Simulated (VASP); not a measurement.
# Si3B5 (P4mm) in VASP: relaxation of cell and atoms with PBE

Aim: the relaxation of cell and atoms of Si3B5 with PBE.

All numbers are computed with VASP 6.6.1; they aren't measurements. Logs are shortened: lines on timing, memory, paths and dates and some standing lists are left out, and cuts for length are marked.

## Step 1: The cell of the first run

It takes space group P4mm (No. 99, tetragonal). Conventional cell: a = 4.261 Å, b = 4.261 Å, c = 4.555 Å, α = 90.00°, β = 90.00°, γ = 90.00°. Within 3.1 Å of Si (site symmetry 2mm) lie 6 B at 2.15 to 2.86 Å and 6 Si at 2.79 to 3.01 Å. Within 2.8 Å of Si (site symmetry 4mm) lie 4 B at 2.13 Å and 4 Si at 2.79 Å. B (site symmetry m) has 3 B at 1.71 to 1.81 Å and 3 Si at 2.13 to 2.15 Å within 2.3 Å. Within 2.3 Å of B (site symmetry 4mm) lie 4 B at 1.71 Å.

The cell was generated, and may not be a known phase.

## Step 2: Relaxation of cell and atoms, PBE

INCAR

```
SYSTEM = Si3B5
PREC = Accurate ; ENCUT = 500
EDIFF = 1E-7 ; ISMEAR = 0
SIGMA = 0.1 ; LREAL = .False.
LASPH = .True. ; NELM = 120
ALGO = Normal ; ISIF = 3
LWAVE = .False. ; LCHARG = .False.
GGA = PE ; IBRION = 2
NSW = 90 ; EDIFFG = -0.04
GGA_COMPAT = .False. ; NELMIN = 4
```

KPOINTS

```
regular mesh
0
Gamma
  4 4 4
  0 0 0
```

POSCAR

```
Si3B5
1.0
    4.2607293278      0.0000000000      0.0000000000
    0.0000000000      4.2607293278      0.0000000000
    0.0000000000      0.0000000000      4.5552267757
Si B
3 5
Direct
    0.5000000000      0.0000000000      0.8948139890
    0.0000000000      0.5000000000      0.8948139890
    0.0000000000      0.0000000000      0.2895443594
    0.2876592995      0.2876592995      0.5628159063
    0.7123407005      0.7123407005      0.5628159063
    0.7123407005      0.2876592995      0.5628159063
    0.2876592995      0.7123407005      0.5628159063
    0.5000000000      0.5000000000      0.3131813374
```

Potentials or basis: VASP PAW PBE potentials, release 64 (Si, B).

On the command line:

```console
$ cat potpaw_PBE.64/Si/POTCAR potpaw_PBE.64/B/POTCAR > POTCAR
$ mpirun -np 1 vasp_std > vasp.out
```

OUTCAR:

```text
SYSTEM = Si3B5
   PREC = Accurate
   ENCUT = 500
   EDIFF = 1E-7
   ISMEAR = 0
   LREAL = .False.
   LASPH = .True.
   NELM = 120
   ISIF = 3
   GGA = PE
   IBRION = 2
   NSW = 90
   EDIFFG = -0.04
   NELMIN = 4

 ion  position               nearest neighbor table
   1  0.500  0.000  0.895-   4 2.15   5 2.15   6 2.15   7 2.15   3 2.79   3 2.79   2 3.01   2 3.01
                             2 3.01   2 3.01
   2  0.000  0.500  0.895-   4 2.15   5 2.15   6 2.15   7 2.15   3 2.79   3 2.79   1 3.01   1 3.01
                             1 3.01   1 3.01
   3  0.000  0.000  0.290-   4 2.13   5 2.13   6 2.13   7 2.13   1 2.79   2 2.79   2 2.79   1 2.79

   4  0.288  0.288  0.563-   8 1.71   7 1.81   6 1.81   3 2.13   1 2.15   2 2.15
   5  0.712  0.712  0.563-   8 1.71   7 1.81   6 1.81   3 2.13   1 2.15   2 2.15
   6  0.712  0.288  0.563-   8 1.71   5 1.81   4 1.81   3 2.13   1 2.15   2 2.15
   7  0.288  0.712  0.563-   8 1.71   5 1.81   4 1.81   3 2.13   1 2.15   2 2.15
   8  0.500  0.500  0.313-   4 1.71   5 1.71   6 1.71   7 1.71

  LATTYP: Found a simple tetragonal cell.
 ALAT       =     4.2607293278
 C/A-ratio  =     1.0691190229

  Lattice vectors:

 A1 = (   4.2607293278,   0.0000000000,   0.0000000000)
 A2 = (   0.0000000000,   4.2607293278,   0.0000000000)
 A3 = (   0.0000000000,   0.0000000000,   4.5552267757)

Analysis of symmetry for initial positions (statically):
=====================================================================
 Subroutine PRICEL returns:
 Original cell was already a primitive cell.

 Routine SETGRP: Setting up the symmetry group for a
 simple tetragonal supercell.

 Subroutine GETGRP returns: Found  8 space group operations
 (whereof  8 operations were pure point group operations)
 out of a pool of 16 trial point group operations.

The static configuration has the point symmetry C_4v.

Analysis of symmetry for dynamics (positions and initial velocities):
=====================================================================
 Subroutine PRICEL returns:
 Original cell was already a primitive cell.

 Routine SETGRP: Setting up the symmetry group for a
 simple tetragonal supercell.

 Subroutine GETGRP returns: Found  8 space group operations
 (whereof  8 operations were pure point group operations)
 out of a pool of 16 trial point group operations.

The dynamic configuration has the point symmetry C_4v.

 Subroutine INISYM returns: Found  8 space group operations
 (whereof  8 operations are pure point group operations),
 and found     1 'primitive' translations

----------------------------------------------------------------------------------------

                                     Primitive cell

  volume of cell :      82.6947

  direct lattice vectors                    reciprocal lattice vectors
     4.260729328  0.000000000  0.000000000     0.234701602  0.000000000  0.000000000
     0.000000000  4.260729328  0.000000000     0.000000000  0.234701602  0.000000000
     0.000000000  0.000000000  4.555226776     0.000000000  0.000000000  0.219528039

  length of vectors
     4.260729328  4.260729328  4.555226776     0.234701602  0.234701602  0.219528039

  position of ions in fractional coordinates (direct lattice)
     0.500000000  0.000000000  0.894813989
     0.000000000  0.500000000  0.894813989
     0.000000000  0.000000000  0.289544359
     0.287659299  0.287659299  0.562815906
     0.712340701  0.712340701  0.562815906
     0.712340701  0.287659299  0.562815906
     0.287659299  0.712340701  0.562815906
     0.500000000  0.500000000  0.313181337

  ion indices of the primitive-cell ions
   primitive index   ion index
                 1           1
                 2           2
                 3           3
                 4           4
                 5           5
                 6           6
                 7           7
                 8           8

----------------------------------------------------------------------------------------

 KPOINTS: regular mesh

Automatic generation of k-mesh.
 Grid dimensions read from file:
 generate k-points for:    4    4    4

 Generating k-lattice:

  Cartesian coordinates                     Fractional coordinates (reciprocal lattice)
     0.058675401  0.000000000  0.000000000     0.250000000  0.000000000  0.000000000
     0.000000000  0.058675401  0.000000000     0.000000000  0.250000000  0.000000000
     0.000000000  0.000000000  0.054882010     0.000000000  0.000000000  0.250000000

  Length of vectors
     0.058675401  0.058675401  0.054882010

  Shift w.r.t. Gamma in fractional coordinates (k-lattice)
     0.000000000  0.000000000  0.000000000

 Subroutine IBZKPT returns following result:
 ===========================================

 Found     18 irreducible k-points:

 Following reciprocal coordinates:
            Coordinates               Weight
  0.000000  0.000000  0.000000      1.000000
  0.250000  0.000000  0.000000      4.000000
  0.500000  0.000000  0.000000      2.000000
  0.250000  0.250000  0.000000      4.000000
  0.500000  0.250000  0.000000      4.000000
  0.500000  0.500000  0.000000      1.000000
[... 10 lines left out ...]
  0.500000  0.250000  0.500000      4.000000
  0.500000  0.500000  0.500000      1.000000
   k-points           NKPTS =     18   k-points in BZ     NKDIM =     18   number of bands    NBANDS=     18
   number of dos      NEDOS =    301   number of ions     NIONS =      8
   total plane-waves  NPLWV =  36864
   dimension x,y,z NGX =    32 NGY =   32 NGZ =   36
   dimension x,y,z NGXF=    64 NGYF=   64 NGZF=   72
   ions per type =               3   5
   NGX,Y,Z   is equivalent  to a cutoff of  12.49, 12.49, 13.14 a.u.
   NGXF,Y,Z  is equivalent  to a cutoff of  24.97, 24.97, 26.28 a.u.
 SYSTEM =  Si3B5
   PREC   = accura    normal or accurate (medium, high low for compatibility)
   ISTART =      0    job   : 0-new  1-cont  2-samecut
   ICHARG =      2    charge: 1-file 2-atom 10-const
   ISPIN  =      1    spin polarized calculation?
   LNONCOLLINEAR =      F non collinear calculations
   LSORBIT =      F    spin-orbit coupling
   LASPH  =      T    aspherical Exc in radial PAW
   ENCUT  =  500.0 eV  36.75 Ry    6.06 a.u.   7.77  7.77  8.31*2*pi/ulx,y,z
   NELM   =    120;   NELMIN=  4; NELMDL= -5     # of ELM steps
   EDIFF  = 0.1E-06   stopping-criterion for ELM
   LREAL  =      F    real-space projection
   EDIFFG = -.4E-01   stopping-criterion for IOM
   NSW    =     90    number of steps for IOM
   IBRION =      2    ionic relax: 0-MD 1-quasi-New 2-CG
   NFREE  =      1    steps in history (QN), initial steepest desc. (CG)
   ISIF   =      3    stress and relaxation
   ISYM   =      2    0-nonsym 1-usesym 2-fastsym
   POTIM  = 0.5000    time-step for ionic-motion
   TEBEG  =    0.0;   TEEND  =   0.0 temperature during run
   PSTRESS=    0.0 pullay stress
   NELECT =      27.0000    total number of electrons
   NUPDOWN=      -1.0000    fix difference up-down
   EMIN   =  10.00;   EMAX   =-10.00  energy-range for DOS
   EFERMI =   0.00;   METHOD = LEGACY
   ISMEAR =     0;   SIGMA  =   0.10  broadening in eV -4-tet -1-fermi 0-gaus
   EFERMI_NEDOS =   21; number of points for ismear=-14 and -15
   IALGO  =     38    algorithm
   IMIX   =      4    mixing-type and parameters
     AMIX     =   0.40;   BMIX     =  1.00
     AMIX_MAG =   1.60;   BMIX_MAG =  1.00
  volume/ion in A,a.u.               =      10.34        69.76
  Fermi-wavevector in a.u.,A,eV,Ry     =   1.127293  2.130275 17.290139  1.270789
  Thomas-Fermi vector in A             =   2.263978
   LORBIT       =      0    0 simple, 1 ext, 2 COOP (PROOUT), +10 PAW based schemes
   GGA     = PE    functional components
   LHFCALC =     F    Hartree Fock is set to
   AEXX    =    0.0000 exact exchange contribution
   IVDW    =     0    specifies the selected vdW correction
   LEPSILON=     F    determine dielectric tensor
   LRPA    =     F    only Hartree local field effects (RPA)
 conjugate gradient relaxation of ions
 non-spin polarized calculation
 Gauss-broadening in eV      SIGMA  =   0.10
  energy-cutoff  :      500.00
  volume of cell :       82.69
 maximum number of plane-waves:      2132
 NGX is ok and might be reduce to    32

--------------------------------------- Ionic step        1  -------------------------------------------

 number of electron      27.0000001 magnetization

 Free energy of the ion-electron system (eV)
  ---------------------------------------------------
  ext. energy  EPLUGINS =         0.00000000
  ---------------------------------------------------
  free energy    TOTEN  =       -44.70329996 eV

  energy without entropy =      -44.68008046  energy(sigma->0) =      -44.69169021

------------------------ aborting loop because EDIFF is reached ----------------------------------------

  FORCE on cell =-STRESS in cart. coord.  units (eV):
  Direction    XX          YY          ZZ          XY          YZ          ZX
  --------------------------------------------------------------------------------------
  -------------------------------------------------------------------------------------
  Total       -0.1591880     -0.1591880      0.2238468      0.0000000     -0.0000000      0.0000000
  in kB       -3.0842040     -3.0842040      4.3369413      0.0000000     -0.0000000      0.0000000
  external PRESSURE =      -0.6104889 kB  Pullay stress =       0.0000000 kB
[... 279 lines left out ...]
  energy  without entropy=      -44.6979955069  energy(sigma->0) =      -44.70615382

--------------------------------------- Ionic step        8  -------------------------------------------

 number of electron      27.0000001 magnetization

 Free energy of the ion-electron system (eV)
  ---------------------------------------------------
  ext. energy  EPLUGINS =         0.00000000
  ---------------------------------------------------
  free energy    TOTEN  =       -44.71473045 eV

  energy without entropy =      -44.69820060  energy(sigma->0) =      -44.70646552

 E-fermi :   7.6433     XC(G=0): -11.1891

 val. band max:        7.6095923705   @ k =   0.5000   0.5000   0.2500
 cond. band min:       7.7427011307   @ k =   0.5000   0.2500   0.2500
 fundamental gap:      0.1331087603
 Fermi energy:         7.6432821026

 k-point     1 :       0.0000    0.0000    0.0000
  band No.  band energies     occupation
      1      -7.5558      2.00000
      2      -2.4090      2.00000
      3      -0.9478      2.00000
      4      -0.6746      2.00000
      5      -0.0804      2.00000
      6      -0.0804      2.00000
[... 10 lines left out ...]
     17       9.9128      0.00000
     18      10.2306      0.00000
[... 390 lines left out ...]
  FREE ENERGIE OF THE ION-ELECTRON SYSTEM (eV)
  ---------------------------------------------------
  free  energy   TOTEN  =       -44.7147304453 eV

  energy  without entropy=      -44.6982006037  energy(sigma->0) =      -44.70646552

 reached required accuracy - stopping structural energy minimisation
```

Run time: 80 s. Hardware: 1 thread of Intel Xeon (Emerald Rapids), shared host; peak memory 0.19 GiB.

What came out:

| Quantity | Value |
| --- | --- |
| Free energy | -44.7147 eV |
| Relaxed volume | 10.40 Å³/atom |
| Relaxed cell | a = 4.247 Å, b = 4.247 Å, c = 4.615 Å, α = 90.00°, β = 90.00°, γ = 90.00° |
| Space group after relaxing (to 0.1 Å) | P4mm (No. 99) |
| Energy gained by relaxing | 1.4 meV/atom |
| Ionic steps | 8 |
| Pressure after relaxing | 0.0 GPa |
| Largest force after relaxing | 0.040 eV/Å |
| Band gap on the k mesh | zero (an odd number of electrons rules out a gap without spin polarisation) |

Forces in eV/Å, atoms in the order of the input:
```
Si   0.000  0.000  0.032
Si   0.000  0.000  0.032
Si   0.000  0.000 -0.040
B   -0.005 -0.005 -0.003
B    0.005  0.005 -0.003
B    0.005 -0.005 -0.003
B   -0.005  0.005 -0.003
B    0.000  0.000 -0.013
```

The path:
| step | energy change (eV) | largest force (eV/Å) | pressure (GPa) | volume (Å³) |
| --- | --- | --- | --- | --- |
| 1 | 0.0000 | 0.2749 | -0.06 | 82.69 |
| 2 | -0.0038 | 0.0944 | 0.45 | 82.65 |
| 3 | -0.0046 | 0.1244 | 0.84 | 82.61 |
| 4 | -0.0068 | 0.0975 | 0.55 | 82.81 |
| 5 | -0.0095 | 0.0814 | -0.25 | 83.40 |
| 6 | -0.0103 | 0.0724 | -0.19 | 83.37 |
| 7 | -0.0110 | 0.0591 | -0.06 | 83.29 |
| 8 | -0.0114 | 0.0398 | -0.04 | 83.23 |

Final structure:
```
Si B
1.0
     4.24693    0.00000    0.00000
     0.00000    4.24693    0.00000
     0.00000    0.00000    4.61451
Si B
3 5
Direct
  0.50000 0.00000 0.89118
  0.00000 0.50000 0.89118
  0.00000 0.00000 0.28619
  0.28496 0.28496 0.56281
  0.71504 0.71504 0.56281
  0.71504 0.28496 0.56281
  0.28496 0.71504 0.56281
  0.50000 0.50000 0.32385
```

Levels at points of the mesh, in eV from the Fermi level:
```tsv
k point	band 11	band 12	band 13	band 14	band 15	band 16
(0.00, 0.00, 0.00)	-2.80	-1.11	-0.98	0.89	1.14	1.14
(0.50, 0.00, 0.00)	-2.02	-1.11	-0.07	0.43	0.79	1.24
(0.50, 0.50, 0.00)	-3.69	-3.51	-1.13	-0.22	-0.22	2.42
(0.00, 0.00, 0.50)	-2.80	-2.80	-1.64	1.33	1.40	2.06
(0.50, 0.00, 0.50)	-2.24	-1.97	-0.88	-0.06	0.14	1.79
(0.50, 0.50, 0.50)	-0.50	-0.49	0.85	0.85	1.85	2.30
```

Caveat: the k points lie up to 0.37 Å⁻¹ apart in the final cell, too coarse for converged energies and pressures of a metal; an odd number of electrons without spin polarisation forces a metal; a magnetic or distorted state may lie lower.

The gap in the log of VASP goes by the Fermi energy; the results here count the filled bands.